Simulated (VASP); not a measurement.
Input of a VASP 6.6.1 run:

File POSCAR:

```
C
1.0
    2.6301073750      0.0000000000      0.0000000000
   -1.3150536875      2.1678307808      0.0000000000
    0.0000000000      0.0000000000      4.1688692845
C
4
Direct
    0.3331283613      0.6662567225      0.0002507737
    0.6668716387      0.3337432775      0.5002507737
    0.3331283613      0.6662567225      0.3747492263
    0.6668716387      0.3337432775      0.8747492263
```

INCAR.step1

```
SYSTEM = C
ALGO     = Normal         ! electronic algorithm
EDIFF    = 1E-5           ! SCF threshold, eV
ENCUT    = 520            ! plane-wave cutoff, eV
GGA      = PE             ! functional
ISIF     = 2              ! what is computed and relaxed
ISMEAR   = 0              ! smearing method
KPAR     = 2            
LASPH    = .True.         ! aspherical terms in the spheres
LREAL    = .False.        ! projectors in reciprocal space
LWAVE    = .True.         ! write WAVECAR
NBANDS   = 16             ! bands
NELM     = 80             ! most SCF steps
PREC     = Accurate       ! precision mode
SIGMA    = 0.01           ! smearing width, eV
```

INCAR.step2

```
SYSTEM = C
ALGO     = Normal         ! electronic algorithm
EDIFF    = 1E-7           ! SCF threshold, eV
ENCUT    = 520            ! plane-wave cutoff, eV
GGA      = PE             ! functional
HFSCREEN = 0.2079         ! screening, 1/A
ISIF     = 2              ! what is computed and relaxed
ISMEAR   = 0              ! smearing method
ISTART   = 1            
KPAR     = 2            
LASPH    = .True.         ! aspherical terms in the spheres
LCHARG   = .True.         ! write CHGCAR
LHFCALC  = .True.         ! exact exchange
LREAL    = .False.        ! projectors in reciprocal space
LVHAR    = .True.       
LWAVE    = .False.        ! write WAVECAR
NBANDS   = 16             ! bands
NELM     = 80             ! most SCF steps
PREC     = Accurate       ! precision mode
PRECFOCK = Normal       
SIGMA    = 0.01           ! smearing width, eV
```

The input KPOINTS:

```
k-points
0
Gamma
  9 9 4
  0 0 0
```

Potentials or basis: VASP PAW PBE potentials, release 64 (C).

Run with:

```sh
$ cat potpaw_PBE.64/C/POTCAR > POTCAR
$ cp INCAR.step1 INCAR
$ mpirun -np 2 vasp_std > vasp.out
$ cp INCAR.step2 INCAR
$ mpirun -np 2 vasp_std > vasp.out
```

Question: Predict the largest force.

Answer: 0.069 eV/Å.

Question: Predict the pressure.

Answer: -24.3 GPa.

Question: What does it give for the band gap on the k mesh?

Answer: 4.12 eV (least direct gap 5.40 eV).

Forces in eV/Å, atoms in the order of the input:
```
C    0.000 -0.051 -0.046
C    0.000  0.051 -0.046
C    0.000 -0.051  0.046
C    0.000  0.051  0.046
```

Caveat: the cell differs from its parent crystal (uniaxial x strain +5.1%); the stress differs along the axes, from -59 to -6 GPa; the PAW data sets were made with another functional, which shifts forces and pressure a little. A k mesh can miss the band edges.

The HSE06 single point behind this (4 atoms in its input) took 31 min of wall time on 2 MPI ranks of Intel Xeon Platinum 8488C (Sapphire Rapids). The host was shared with other jobs, which can slow a run.
